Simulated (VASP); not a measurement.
# WS2 in VASP: further runs

Aim: see how the results for WS2 move with the level of theory and the settings. Levels: LDA, PBE, r2SCAN. Tasks: single point.

Everything below comes from runs of VASP 6.6.1. Logs are shortened: lines on timing, memory, paths and dates and some standing lists are left out, and cuts for length are marked.

**1. The cell of the first run**

The cell holds a slab with vacuum, 3 atoms: a = 3.180 Å, b = 3.180 Å, c = 30.833 Å, α = 90.00°, β = 90.00°, γ = 120.00°.

**2. Single point, LDA**

File INCAR:

```
SYSTEM = WS2
PREC = Accurate
ENCUT = 400
EDIFF = 1E-6
ISMEAR = 0
SIGMA = 0.01
LREAL = .FALSE.
LASPH = .TRUE.
NELM = 120
ALGO = Normal
ISIF = 2
LWAVE = .FALSE.
LCHARG = .FALSE.
LDIPOL = .TRUE.
IDIPOL = 3
DIPOL = 0.5 0.5 0.292
NBANDS = 20
GGA_COMPAT = .FALSE.
NELMDL = -8
```

File KPOINTS:

```
regular mesh
0
G
  12 12 1
  0 0 0
```

File POSCAR:

```
WS2
1.0
    3.1803126901      0.0000000000      0.0000000000
   -1.5901563450      2.7542315816      0.0000000000
    0.0000000000      0.0000000000     30.8325707176
W S
1 2
Direct
    0.3333333333      0.6666666667      0.2918991116
    0.6666666667      0.3333333333      0.3424814047
    0.6666666667      0.3333333333      0.2413168185
```

Potentials or basis: VASP PAW LDA potentials, release 64 (W_sv, S).

Run with:

```bash
$ cat potpaw_LDA.64/W_sv/POTCAR potpaw_LDA.64/S/POTCAR > POTCAR
$ mpirun -np 1 vasp_std > vasp.out
```

OUTCAR:

```text
SYSTEM = WS2
   PREC = Accurate
   ENCUT = 400
   EDIFF = 1E-6
   ISMEAR = 0
   LREAL = .FALSE.
   LASPH = .TRUE.
   NELM = 120
   ISIF = 2
   NELMDL = -8

 ion  position               nearest neighbor table
   1  0.333  0.667  0.292-   2 2.41   3 2.41   2 2.41   3 2.41   2 2.41   3 2.41
   2  0.667  0.333  0.342-   1 2.41   1 2.41   1 2.41
   3  0.667  0.333  0.241-   1 2.41   1 2.41   1 2.41

  LATTYP: Found a hexagonal cell.
 ALAT       =     3.1803126901
 C/A-ratio  =     9.6948236611

  Lattice vectors:

 A1 = (   3.1803126901,   0.0000000000,   0.0000000000)
 A2 = (  -1.5901563450,   2.7542315816,   0.0000000000)
 A3 = (   0.0000000000,   0.0000000000,  30.8325707176)

Analysis of symmetry for initial positions (statically):
=====================================================================
 Subroutine PRICEL returns:
 Original cell was already a primitive cell.

 Routine SETGRP: Setting up the symmetry group for a
 hexagonal supercell.

 Subroutine GETGRP returns: Found 12 space group operations
 (whereof  6 operations were pure point group operations)
 out of a pool of 24 trial point group operations.

The static configuration has the point symmetry C_3v.
 The point group associated with its full space group is D_3h.

Analysis of symmetry for dynamics (positions and initial velocities):
=====================================================================
 Subroutine PRICEL returns:
 Original cell was already a primitive cell.

 Routine SETGRP: Setting up the symmetry group for a
 hexagonal supercell.

 Subroutine GETGRP returns: Found 12 space group operations
 (whereof  6 operations were pure point group operations)
 out of a pool of 24 trial point group operations.

The dynamic configuration has the point symmetry C_3v.
 The point group associated with its full space group is D_3h.

 Subroutine INISYM returns: Found 12 space group operations
 (whereof  6 operations are pure point group operations),
 and found     1 'primitive' translations

----------------------------------------------------------------------------------------

                                     Primitive cell

  volume of cell :     270.0723

  direct lattice vectors                    reciprocal lattice vectors
     3.180312690  0.000000000  0.000000000     0.314434490  0.181538838  0.000000000
    -1.590156345  2.754231582  0.000000000     0.000000000  0.363077675  0.000000000
     0.000000000  0.000000000 30.832570718     0.000000000  0.000000000  0.032433235

  length of vectors
     3.180312690  3.180312690 30.832570718     0.363077675  0.363077675  0.032433235

  position of ions in fractional coordinates (direct lattice)
     0.333333333  0.666666667  0.291899112
     0.666666667  0.333333333  0.342481405
     0.666666667  0.333333333  0.241316819

  ion indices of the primitive-cell ions
   primitive index   ion index
                 1           1
                 2           2
                 3           3

----------------------------------------------------------------------------------------

 KPOINTS: regular mesh

Automatic generation of k-mesh.
 Grid dimensions read from file:
 generate k-points for:   12   12    1

 Generating k-lattice:

  Cartesian coordinates                     Fractional coordinates (reciprocal lattice)
     0.026202874  0.015128236  0.000000000     0.083333333 -0.000000000  0.000000000
     0.000000000  0.030256473  0.000000000     0.000000000  0.083333333  0.000000000
     0.000000000  0.000000000  0.032433235     0.000000000  0.000000000  1.000000000

  Length of vectors
     0.030256473  0.030256473  0.032433235

  Shift w.r.t. Gamma in fractional coordinates (k-lattice)
     0.000000000  0.000000000  0.000000000

 Subroutine IBZKPT returns following result:
 ===========================================

 Found     19 irreducible k-points:

 Following reciprocal coordinates:
            Coordinates               Weight
  0.000000  0.000000  0.000000      1.000000
  0.083333  0.000000  0.000000      6.000000
  0.166667 -0.000000  0.000000      6.000000
  0.250000 -0.000000  0.000000      6.000000
  0.333333  0.000000  0.000000      6.000000
  0.416667 -0.000000  0.000000      6.000000
[... 11 lines left out ...]
  0.333333  0.250000  0.000000     12.000000
  0.333333  0.333333  0.000000      2.000000
   k-points           NKPTS =     19   k-points in BZ     NKDIM =     19   number of bands    NBANDS=     20
   number of dos      NEDOS =    301   number of ions     NIONS =      3
   total plane-waves  NPLWV = 120960
   dimension x,y,z NGX =    24 NGY =   24 NGZ =  210
   dimension x,y,z NGXF=    48 NGYF=   48 NGZF=  420
   ions per type =               1   2
   NGX,Y,Z   is equivalent  to a cutoff of  12.55, 12.55, 11.32 a.u.
   NGXF,Y,Z  is equivalent  to a cutoff of  25.09, 25.09, 22.65 a.u.
 SYSTEM =  WS2
   PREC   = accura    normal or accurate (medium, high low for compatibility)
   ISTART =      0    job   : 0-new  1-cont  2-samecut
   ICHARG =      2    charge: 1-file 2-atom 10-const
   ISPIN  =      1    spin polarized calculation?
   LNONCOLLINEAR =      F non collinear calculations
   LSORBIT =      F    spin-orbit coupling
   LASPH  =      T    aspherical Exc in radial PAW
   ENCUT  =  400.0 eV  29.40 Ry    5.42 a.u.   5.19  5.19 50.28*2*pi/ulx,y,z
   NELM   =    120;   NELMIN=  2; NELMDL= -8     # of ELM steps
   EDIFF  = 0.1E-05   stopping-criterion for ELM
   LREAL  =      F    real-space projection
   EDIFFG = 0.1E-04   stopping-criterion for IOM
   NSW    =      0    number of steps for IOM
   IBRION =     -1    ionic relax: 0-MD 1-quasi-New 2-CG
   NFREE  =      0    steps in history (QN), initial steepest desc. (CG)
   ISIF   =      2    stress and relaxation
   ISYM   =      2    0-nonsym 1-usesym 2-fastsym
   POTIM  = 0.5000    time-step for ionic-motion
   TEBEG  =    0.0;   TEEND  =   0.0 temperature during run
   PSTRESS=    0.0 pullay stress
   NELECT =      26.0000    total number of electrons
   NUPDOWN=      -1.0000    fix difference up-down
   EMIN   =  10.00;   EMAX   =-10.00  energy-range for DOS
   EFERMI =   0.00;   METHOD = LEGACY
   ISMEAR =     0;   SIGMA  =   0.01  broadening in eV -4-tet -1-fermi 0-gaus
   EFERMI_NEDOS =   21; number of points for ismear=-14 and -15
   IALGO  =     38    algorithm
   IMIX   =      4    mixing-type and parameters
     AMIX     =   0.40;   BMIX     =  1.00
     AMIX_MAG =   1.60;   BMIX_MAG =  1.00
  volume/ion in A,a.u.               =      90.02       607.51
  Fermi-wavevector in a.u.,A,eV,Ry     =   0.750307  1.417876  7.659554  0.562961
  Thomas-Fermi vector in A             =   1.847028
   LORBIT       =      0    0 simple, 1 ext, 2 COOP (PROOUT), +10 PAW based schemes
   GGA     = CA    functional components
   LHFCALC =     F    Hartree Fock is set to
   AEXX    =    0.0000 exact exchange contribution
   IVDW    =     0    specifies the selected vdW correction
   LEPSILON=     F    determine dielectric tensor
   LRPA    =     F    only Hartree local field effects (RPA)
 non-spin polarized calculation
 Gauss-broadening in eV      SIGMA  =   0.01
  energy-cutoff  :      400.00
  volume of cell :      270.07
 maximum number of plane-waves:      4941
 NGX is ok and might be reduce to    24
   NGX = 11   NGY = 11   NGZ =101

 dipolmoment           0.000000      0.000000     -0.000003 electrons x Angstroem

 number of electron      25.9999997 magnetization

 dipolmoment           0.000000      0.000000      0.000005 electrons x Angstroem

 Free energy of the ion-electron system (eV)
  ---------------------------------------------------
  ext. energy  EPLUGINS =         0.00000000
  ---------------------------------------------------
  free energy    TOTEN  =       -26.11881144 eV

  energy without entropy =      -26.11881144  energy(sigma->0) =      -26.11881144

 E-fermi :  -3.3614     XC(G=0):  -2.5873

 val. band max:       -3.4874293853   @ k =   0.3333   0.3333   0.0000
 cond. band min:      -1.6901302376   @ k =   0.3333   0.3333   0.0000
 fundamental gap:      1.7972991477
 Fermi energy:        -3.3613597266

 k-point     1 :       0.0000    0.0000    0.0000
  band No.  band energies     occupation
      1     -77.0150      2.00000
      2     -41.5252      2.00000
      3     -41.3626      2.00000
      4     -41.3626      2.00000
      5     -18.1547      2.00000
      6     -16.4708      2.00000
[... 12 lines left out ...]
     19       2.1210      0.00000
     20       2.2935      0.00000

 k-point     2 :       0.0833    0.0000    0.0000
  band No.  band energies     occupation
      1     -77.0139      2.00000
      2     -41.5210      2.00000
      3     -41.3862      2.00000
      4     -41.3680      2.00000
      5     -18.0387      2.00000
      6     -16.4297      2.00000
[... 12 lines left out ...]
     19       2.2578      0.00000
     20       2.5565      0.00000

 k-point     3 :       0.1667   -0.0000    0.0000
  band No.  band energies     occupation
      1     -77.0106      2.00000
      2     -41.5094      2.00000
      3     -41.4501      2.00000
      4     -41.3830      2.00000
      5     -17.7084      2.00000
      6     -16.3129      2.00000
[... 12 lines left out ...]
     19       2.6523      0.00000
     20       3.0636      0.00000

 k-point     4 :       0.2500   -0.0000    0.0000
  band No.  band energies     occupation
      1     -77.0062      2.00000
      2     -41.5364      2.00000
      3     -41.4936      2.00000
      4     -41.4033      2.00000
      5     -17.2178      2.00000
      6     -16.1414      2.00000
[... 12 lines left out ...]
     19       3.2516      0.00000
     20       3.7347      0.00000

 k-point     5 :       0.3333    0.0000    0.0000
  band No.  band energies     occupation
      1     -77.0019      2.00000
      2     -41.6214      2.00000
      3     -41.4777      2.00000
      4     -41.4235      2.00000
      5     -16.6627      2.00000
      6     -15.9531      2.00000
[... 12 lines left out ...]
     19       3.8405      0.00000
     20       3.9462      0.00000

 k-point     6 :       0.4167   -0.0000    0.0000
  band No.  band energies     occupation
      1     -76.9986      2.00000
      2     -41.6828      2.00000
      3     -41.4660      2.00000
      4     -41.4383      2.00000
      5     -16.1942      2.00000
      6     -15.8019      2.00000
[... 12 lines left out ...]
     19       4.0599      0.00000
     20       4.2045      0.00000

 k-point     7 :       0.5000   -0.0000    0.0000
  band No.  band energies     occupation
      1     -76.9975      2.00000
      2     -41.7051      2.00000
      3     -41.4617      2.00000
      4     -41.4437      2.00000
      5     -16.0038      2.00000
      6     -15.7431      2.00000
[... 12 lines left out ...]
     19       4.1558      0.00000
     20       4.4425      0.00000
[... 162 lines left out ...]
 k-point    15 :       0.3333    0.1667    0.0000
  band No.  band energies     occupation
      1     -76.9975      2.00000
      2     -41.6625      2.00000
      3     -41.4880      2.00000
      4     -41.4617      2.00000
      5     -16.0267      2.00000
      6     -15.7228      2.00000
[... 12 lines left out ...]
     19       4.8173      0.00000
     20       5.0089      0.00000

 k-point    16 :       0.4167    0.1667    0.0000
  band No.  band energies     occupation
      1     -76.9964      2.00000
      2     -41.6773      2.00000
      3     -41.4974      2.00000
      4     -41.4580      2.00000
      5     -15.8591      2.00000
      6     -15.6658      2.00000
[... 12 lines left out ...]
     19       5.2005      0.00000
     20       5.7010      0.00000

 k-point    17 :       0.2500    0.2500    0.0000
  band No.  band energies     occupation
      1     -76.9975      2.00000
      2     -41.6422      2.00000
      3     -41.5088      2.00000
      4     -41.4618      2.00000
      5     -16.0341      2.00000
      6     -15.7159      2.00000
[... 12 lines left out ...]
     19       4.6075      0.00000
     20       5.0308      0.00000

 k-point    18 :       0.3333    0.2500    0.0000
  band No.  band energies     occupation
      1     -76.9959      2.00000
      2     -41.6463      2.00000
      3     -41.5433      2.00000
      4     -41.4559      2.00000
      5     -15.7753      2.00000
      6     -15.6182      2.00000
[... 12 lines left out ...]
     19       4.2925      0.00000
     20       5.6033      0.00000

 k-point    19 :       0.3333    0.3333    0.0000
  band No.  band energies     occupation
      1     -76.9953      2.00000
      2     -41.6193      2.00000
      3     -41.5847      2.00000
      4     -41.4538      2.00000
      5     -15.6811      2.00000
      6     -15.5765      2.00000
[... 12 lines left out ...]
     19       3.6086      0.00000
     20       5.7807      0.00000

------------------------ aborting loop because EDIFF is reached ----------------------------------------

 vacuum level on the upper side and lower side of the slab       (xc-potential included)        -0.007        -0.007

  FORCE on cell =-STRESS in cart. coord.  units (eV):
  Direction    XX          YY          ZZ          XY          YZ          ZX
  --------------------------------------------------------------------------------------
  -------------------------------------------------------------------------------------
  Total       -2.0224220     -2.0224220     -1.0777178     -0.0000000     -0.0000000      0.0000000
  in kB      -11.9978202    -11.9978202     -6.3934552     -0.0000000     -0.0000000      0.0000000
  external PRESSURE =     -10.1296985 kB  Pullay stress =       0.0000000 kB

 VOLUME and BASIS-vectors are now :
 -----------------------------------------------------------------------------
  energy-cutoff  :      400.00
  volume of cell :      270.07
      direct lattice vectors                 reciprocal lattice vectors
     3.180312690  0.000000000  0.000000000     0.314434490  0.181538838  0.000000000
    -1.590156345  2.754231582  0.000000000     0.000000000  0.363077675  0.000000000
     0.000000000  0.000000000 30.832570718     0.000000000  0.000000000  0.032433235

 POSITION                                       TOTAL-FORCE (eV/Angst)
 -----------------------------------------------------------------------------------
     -0.00000      1.83615      9.00000        -0.000000      0.000000      0.000000
      1.59016      0.91808     10.55958         0.000000      0.000000     -0.337434
      1.59016      0.91808      7.44042         0.000000      0.000000      0.337434
 -----------------------------------------------------------------------------------
    total drift:                               -0.000000      0.000000      0.000010

  FREE ENERGIE OF THE ION-ELECTRON SYSTEM (eV)
  ---------------------------------------------------
  free  energy   TOTEN  =       -26.1188114389 eV

  energy  without entropy=      -26.1188114389  energy(sigma->0) =      -26.11881144

 vacuum level on the upper side and lower side of the slab         2.487         2.487
```

It took 3.1 min on 1 thread of Intel Xeon 8259CL, shared host; peak memory 0.29 GiB.

What came out:

```yaml
Free_energy: -26.1188 eV
Largest_force: 0.337 eV/Å
Band_gap_on_the_k_mesh: 1.80 eV
```

Forces in eV/Å, atoms in the order of the input:
```
W    0.000  0.000  0.000
S    0.000  0.000 -0.337
S    0.000  0.000  0.337
```

Caveat: spin-orbit coupling is left out, which moves the levels of the heavy elements.

[end of part 1 of 2]
